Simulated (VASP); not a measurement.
A run of VASP 6.6.1 is set up as follows.

File INCAR:

```
SYSTEM = AlAs
PREC = Accurate
ENCUT = 450
EDIFF = 1E-7
ISMEAR = 0
SIGMA = 0.02
LREAL = .False.
LASPH = .True.
NELM = 120
ALGO = Normal
ISIF = 2
LWAVE = .False.
LCHARG = .False.
GGA = PS
IBRION = 2
NSW = 60
EDIFFG = -0.002
GGA_COMPAT = .False.
NELMIN = 4
```

KPOINTS

```
regular mesh
0
Gamma
  8 8 8
  0 0 0
```

POSCAR

```
AlAs
1.0
    0.0144556628      2.8512163493      2.8231936332
    2.8512163493      0.0144556628      2.8231936332
    2.8656720121      2.8656720121      0.0000000000
Al As
1 1
Direct
    0.0008041920      0.0008041920     -0.0008041920
    0.2491958080      0.2491958080      0.2508041920
```

Potentials or basis: VASP PAW PBE potentials, release 64 (Al, As).

Launch:

```bash
$ cat potpaw_PBE.64/Al/POTCAR potpaw_PBE.64/As/POTCAR > POTCAR
$ mpirun -np 1 vasp_std > vasp.out
```

(1) Predict the energy gained by relaxing.

(2) Predict the band gap on the k mesh.

## Answers

(1) 0.0 meV/atom.

(2) 1.27 eV (least direct gap 1.85 eV).

Caveat: the cell differs from its parent crystal (strained cell).

The PBEsol relaxation behind this (2 atoms in its input) needed 73 s on one MPI rank of virtual AMD Turin. The host was shared, so the time is rough.
